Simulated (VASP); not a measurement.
Runs of VASP 6.6.1 on Pb. The structure is that of space group Fm-3m (No. 225), or close to it. The cells are those of the table. 

| task | cell | k mesh | gap on the mesh (eV) | pressure (GPa) |
| --- | --- | --- | --- | --- |
| single point | a = 3.169 Å, angles 60.0°, 1 atom | 16 × 16 × 16 | none | 25.3 |
| single point | a = 3.215 Å, angles 60.0°, 1 atom | 16 × 16 × 16 | none | (a) |
| single point | a = 3.500 Å, angles 60.0°, 1 atom | 6 × 6 × 6 | none | -1.1 |
| relaxation of cell and atoms | relaxed to 12.5 GPa from a = 3.500 Å, angles 60.0°, 1 atom | 14 × 14 × 14 | none | 12.5 |
| single point | a = 3.450 Å, angles 60.0°, 1 atom | 16 × 16 × 16 | none | 0.1 |

Alike in all rows: level LDA; potentials or basis VASP PAW LDA potentials, release 64 (Pb_d); no spin polarisation; cutoff (eV) 500; smearing gaussian 0.1 eV.

Q: Estimate the missing entries.

A: (a) 19.0.

Caveats: some runs use coarse meshes; spin-orbit coupling is left out, which moves the levels of the heavy elements; the cell stands under pressure (at least some runs); the cell is relaxed towards a set pressure, so the run minimises the enthalpy, not the energy (at least some runs).

A k mesh can miss the band edges, and the runs leave out spin-orbit coupling on Pb.

A gap of «none» marks levels without a gap at the run's occupations.

Wall-clock times: LDA single point (4 runs), 4.9 to 30 s each; LDA cell relaxation, 3.3 min. They ran on one MPI rank of Intel Xeon 8481C. Launch command: `mpirun -np 1 vasp_std > vasp.out`. Each time covers all that its run computed. The hosts were shared with other jobs.
